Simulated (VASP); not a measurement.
Set up this calculation in VASP 6.6.1, as the native input.

| Item | Value |
| --- | --- |
| Task | single point |
| Functional | PBEsol |
| Potentials or basis | VASP PAW PBE potentials, release 64 (Ta_pv) |
| Cutoff | 520 eV |
| k mesh | 20 × 20 × 20 |
| Occupations | gaussian, width 0.15 eV |
| Spin | no spin polarisation |
| Dipole correction | no |
| Further INCAR settings | ALGO = Fast; EDIFF = 1e-07; NBANDS = 12 |

The structure of Ta lies in POSCAR:

```
Ta
1.0
   -1.6203185000      1.6203185000      1.6512800000
    1.6203185000     -1.6203185000      1.6512800000
    1.6822415000      1.6822415000     -1.6512800000
Ta
1
Direct
    0.0000000000      0.0000000000      0.0000000000
```

This cell differs from its parent crystal: strain +0.0375 x Voigt [0, 0, 0, 0, 0, 1].

The input as run:

INCAR

```
PREC = Accurate ; ENCUT = 520
EDIFF = 1E-7 ; ISMEAR = 0
SIGMA = 0.15 ; LREAL = False
LASPH = True ; NELM = 60
ALGO = Fast ; ISIF = 2
LWAVE = False ; LCHARG = False
GGA = PS ; NBANDS = 12
```

KPOINTS

```
Automatic mesh
0
Gamma
  20 20 20
```

Potentials or basis: VASP PAW PBE potentials, release 64 (Ta_pv).

Command:

```bash
$ cat potpaw_PBE.64/Ta_pv/POTCAR > POTCAR
$ mpirun -np 1 vasp_std > vasp.out
```

It gave:

- Pressure: -3.5 GPa
- Band gap on the k mesh: zero (an odd number of electrons rules out a gap without spin polarisation)

Caveat: the cell differs from its parent crystal (strain +0.0375 x Voigt [0, 0, 0, 0, 0, 1]); the cell stands under tension; the PAW data sets were made with another functional, which shifts forces and pressure a little; spin-orbit coupling is left out, which moves the levels of the heavy elements.

It took 83 s on 1 thread of Intel(R) Xeon(R) 6975P-C (Granite Rapids), with other jobs on the host, peak memory 0.34 GiB.
